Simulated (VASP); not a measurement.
# Al2O3 (P1) in VASP: a series of runs, part 2 of 2

VASP 6.6.1.

## 4. Single point, PBE

Contents of INCAR:

```
SYSTEM = Al2O3
ALGO = Normal
EDIFF = 1E-7
ENCUT = 520
GGA = PE
ISIF = 2
ISMEAR = -1
LASPH = .TRUE.
LCHARG = .TRUE.
LELF = .TRUE.
LREAL = Auto
LVHAR = .TRUE.
LWAVE = .FALSE.
NBANDS = 64
NELM = 60
PREC = Accurate
SIGMA = 0.3
```

Contents of KPOINTS:

```
k-points
0
G
  3 3 3
  0 0 0
```

Contents of POSCAR:

```
Al2O3
1.0
   -2.4936060000     -1.4396840000      9.0752960000
    2.4936060000     -1.4396840000      9.0752960000
    0.0000000000      2.8793680000      9.0752960000
Al O
8 12
Direct
    0.1258788624      0.1836265579      0.2190723803
   -0.0190504573      0.0426272897      0.1772761205
    0.3349669208      0.3496845626      0.2624471016
    0.3760874636      0.3979834648      0.4959482534
    0.6469474154      0.6971558284      0.6631260521
    0.5379180921      0.5123727573      0.6508327283
    0.7673261986      0.7880191228      0.8809939451
    0.9333799932      0.9175394795      0.8964950469
    0.3486632910      0.8962237316      0.5879567767
    0.6075845993      0.2841172993      0.9408554086
    0.9647283161      0.6700145562      0.2341879042
    0.1827718795      0.5786644142      0.8215093205
    0.8713473791      0.1914484696      0.5559171938
    0.5998937716      0.8217812711      0.1589455784
    0.7929164426      0.3889231895      0.1432521334
    0.0734810707      0.7670950578      0.5147185087
    0.3753739707      0.1173139564      0.8793995508
    0.6487823486      0.0493692898      0.3794991621
    0.3124845757      0.6827916731      0.1430116925
    0.1205784365      0.3021227543      0.6818357852
```

Potentials or basis: VASP PAW PBE potentials, release 64 (Al, O).

Run with:

```sh
$ cat potpaw_PBE.64/Al/POTCAR potpaw_PBE.64/O/POTCAR > POTCAR
$ mpirun -np 1 vasp_std > vasp.out
```

OUTCAR:

```text
SYSTEM = Al2O3
   EDIFF = 1E-7
   ENCUT = 520
   GGA = PE
   ISIF = 2
   ISMEAR = -1
   LASPH = .TRUE.
   LREAL = Auto
   NELM = 60
   PREC = Accurate

 ion  position               nearest neighbor table
   1  0.126  0.184  0.219-  13 1.69  12 2.04  17 2.04  14 2.16  15 2.28  16 2.37   7 2.87   2 2.99
                             7 3.02   7 3.11   6 3.13   6 3.21   8 3.29
   2  0.981  0.043  0.177-  18 1.75  15 1.78  19 1.82  16 2.08  20 2.20  17 2.32   4 2.79   5 2.96
                             4 2.96   1 2.99   4 3.11
   3  0.335  0.350  0.262-  10 1.81  11 1.86  18 1.96  19 2.10  20 2.17   9 2.21   5 2.73   5 2.96
                             4 2.98   5 3.11   6 3.20   8 3.29
   4  0.376  0.398  0.496-  16 1.85  20 1.87  17 1.90  15 1.99  19 1.99  18 2.35   2 2.79   2 2.96
                             3 2.98   2 3.11   7 3.24   7 3.25   7 3.27
   5  0.647  0.697  0.663-  18 1.71   9 2.01  11 2.25  20 2.34  10 2.34  19 2.37   3 2.73   6 2.81
                             2 2.96   3 2.96   3 3.11
   6  0.538  0.512  0.651-  12 1.75  10 1.76  13 1.82   9 1.92  14 2.32  11 2.63   8 2.70   8 2.74
                             5 2.81   1 3.13   3 3.20   1 3.21   8 3.35
   7  0.767  0.788  0.881-  14 1.72  16 1.83  17 1.89  15 1.95  12 2.10  13 2.46   8 2.85   1 2.87
                             1 3.02   1 3.11   4 3.24   4 3.25   4 3.27
[... 1110 lines left out ...]
     60      14.7494      0.00000
 [bands above 60 left out]

------------------------ aborting loop because EDIFF is reached ----------------------------------------

  FORCE on cell =-STRESS in cart. coord.  units (eV):
  Direction    XX          YY          ZZ          XY          YZ          ZX
  --------------------------------------------------------------------------------------
  -------------------------------------------------------------------------------------
  Total       -7.8386662     -7.3775726     -6.5070530      0.3265772     -3.4115994      1.4491539
  in kB      -64.2459406    -60.4668041    -53.3319995      2.6766362    -27.9615694     11.8773086
  external PRESSURE =     -59.3482480 kB  Pullay stress =       0.0000000 kB

 VOLUME and BASIS-vectors are now :
 -----------------------------------------------------------------------------
  energy-cutoff  :      520.00
  volume of cell :      195.48
      direct lattice vectors                 reciprocal lattice vectors
    -2.493606000 -1.439684000  9.075296000    -0.200512832 -0.115766145  0.036729748
     2.493606000 -1.439684000  9.075296000     0.200512832 -0.115766145  0.036729748
     0.000000000  2.879368000  9.075296000     0.000000000  0.231532290  0.036729748

 POSITION                                       TOTAL-FORCE (eV/Angst)
 -----------------------------------------------------------------------------------
      0.14400      0.18520      4.79700        -2.623939     -3.347727     -3.015431
     -2.33981     -0.96318     10.89810        -2.483162     -2.938449      0.434358
      0.03670     -0.23000      8.59520         0.827120      2.950920      1.634465
      0.05460      0.31360     11.52580         1.031615      0.198858     -0.578867
      0.12520     -0.02570     18.21620        -1.127148      0.058168     -0.744058
     -0.06370      0.36190     15.43820         1.468861     -3.439547     -1.291617
[... 12 lines left out ...]
      0.92340     -1.02110     10.33030        -2.026688     -1.829220     -2.641723
      0.45270      1.35470     10.02400         2.955882      1.947265     -1.374566
 -----------------------------------------------------------------------------------
    total drift:                               -0.000579      0.003569      0.008350

  FREE ENERGIE OF THE ION-ELECTRON SYSTEM (eV)
  ---------------------------------------------------
  free  energy   TOTEN  =      -141.5325423051 eV

  energy  without entropy=     -141.5039123964  energy(sigma->0) =     -141.51822735
```

OSZICAR:

```text
N       E                     dE             d eps       ncg     rms          rms(c)
DAV:   1     0.503692403705E+03    0.50369E+03   -0.49810E+04  1792   0.141E+03
DAV:   2    -0.122690794039E+03   -0.62638E+03   -0.60296E+03  2184   0.301E+02
DAV:   3    -0.160034571022E+03   -0.37344E+02   -0.37101E+02  2144   0.783E+01
DAV:   4    -0.160447604485E+03   -0.41303E+00   -0.41199E+00  2144   0.904E+00
DAV:   5    -0.160454022980E+03   -0.64185E-02   -0.64165E-02  2112   0.109E+00    0.257E+01
DAV:   6    -0.141660504389E+03    0.18794E+02   -0.76060E+01  2056   0.333E+01    0.930E+00
DAV:   7    -0.141584381077E+03    0.76123E-01   -0.17151E+00  2088   0.561E+00    0.491E+00
DAV:   8    -0.141518925855E+03    0.65455E-01   -0.22542E-01  2144   0.251E+00    0.166E+00
DAV:   9    -0.141530153049E+03   -0.11227E-01   -0.51788E-02  2120   0.135E+00    0.401E-01
DAV:  10    -0.141531951643E+03   -0.17986E-02   -0.79861E-03  2136   0.422E-01    0.257E-01
DAV:  11    -0.141532419146E+03   -0.46750E-03   -0.18031E-03  2200   0.259E-01    0.115E-01
DAV:  12    -0.141532526998E+03   -0.10785E-03   -0.31524E-04  2144   0.103E-01    0.421E-02
DAV:  13    -0.141532539701E+03   -0.12704E-04   -0.11949E-04  2136   0.571E-02    0.207E-02
DAV:  14    -0.141532542291E+03   -0.25898E-05   -0.12763E-05  2184   0.201E-02    0.758E-03
DAV:  15    -0.141532542468E+03   -0.17648E-06   -0.55086E-06  2120   0.113E-02    0.215E-03
DAV:  16    -0.141532542355E+03    0.11297E-06   -0.49919E-07  2152   0.406E-03    0.132E-03
DAV:  17    -0.141532542305E+03    0.49640E-07   -0.29921E-07  1776   0.313E-03
   1 F= -.14153254E+03 E0= -.14151823E+03  d E =-.286299E-01
```

stdout:

```text
POSCAR found type information on POSCAR AlO
 POSCAR found :  2 types and      20 ions
 scaLAPACK will be used
 LDA part: xc-table for (Slater+PW92), standard interpolation
 POSCAR, INCAR and KPOINTS ok, starting setup
 FFT: planning ... GRIDC
 FFT: planning ... GRID_SOFT
 FFT: planning ... GRID
 WAVECAR not read
 entering main loop
```

It took 41 min on 1 thread of Intel Xeon 8259CL, shared host; peak memory 0.76 GiB.

Results:

- Free energy: -141.5325 eV
- Pressure: -5.9 GPa
- Largest force: 5.214 eV/Å
- Band gap on the k mesh: 2.62 eV (least direct gap 2.63 eV)

Forces in eV/Å, atoms in the order of the input:
```
Al  -2.624 -3.348 -3.015
Al  -2.483 -2.938  0.434
Al   0.827  2.951  1.634
Al   1.032  0.199 -0.579
Al  -1.127  0.058 -0.744
Al   1.469 -3.440 -1.292
Al  -0.429 -0.620 -1.995
Al  -1.011  1.011 -0.209
O    0.120  1.032  0.681
O    0.005 -0.615  1.486
O   -1.645  1.516 -0.412
O   -0.067  3.006  1.517
O    0.582  1.172  0.939
O    1.648  1.646  3.021
O    1.402  1.552  2.354
O    2.039 -1.058 -0.539
O   -1.137 -1.111 -0.600
O    0.470 -1.130  1.334
O   -2.027 -1.829 -2.642
O    2.956  1.947 -1.375
```

Levels at points of the mesh, in eV from the valence-band top:
| k point | band 45 | band 46 | band 47 | band 48 | band 49 | band 50 | band 51 | band 52 |
| --- | --- | --- | --- | --- | --- | --- | --- | --- |
| (0.00, 0.00, 0.00) | -0.81 | -0.46 | -0.28 | -0.01 | 2.62 | 4.69 | 5.61 | 6.15 |

Caveat: the k points lie up to 0.49 Å⁻¹ apart; so wide a smearing shifts energies and pressures; forces of over 1 eV/Å act on the atoms, so gaps and moduli don't describe the material at rest. A k mesh can miss the band edges.

## 5. The runs side by side

```tsv
cell	gap on the mesh (eV)	pressure (GPa)	largest force (eV/Å)
as given, atomic positions A	3.04	-5.2	5.04
as given, atomic positions B	2.83	-1.7	8.93
as given, atomic positions C	2.62	-5.9	5.21
```

Alike in all rows: task single point; level PBE; potentials or basis VASP PAW PBE potentials, release 64 (Al, O); no spin polarisation; k mesh 3 × 3 × 3; cutoff (eV) 520; smearing fermi-dirac 0.3 eV.

Caveats: all runs use coarse meshes; so wide a smearing shifts energies and pressures; forces of over 1 eV/Å act on the atoms, so gaps and moduli don't describe the material at rest.

Absolute energies hang on the potentials; compare differences alone.
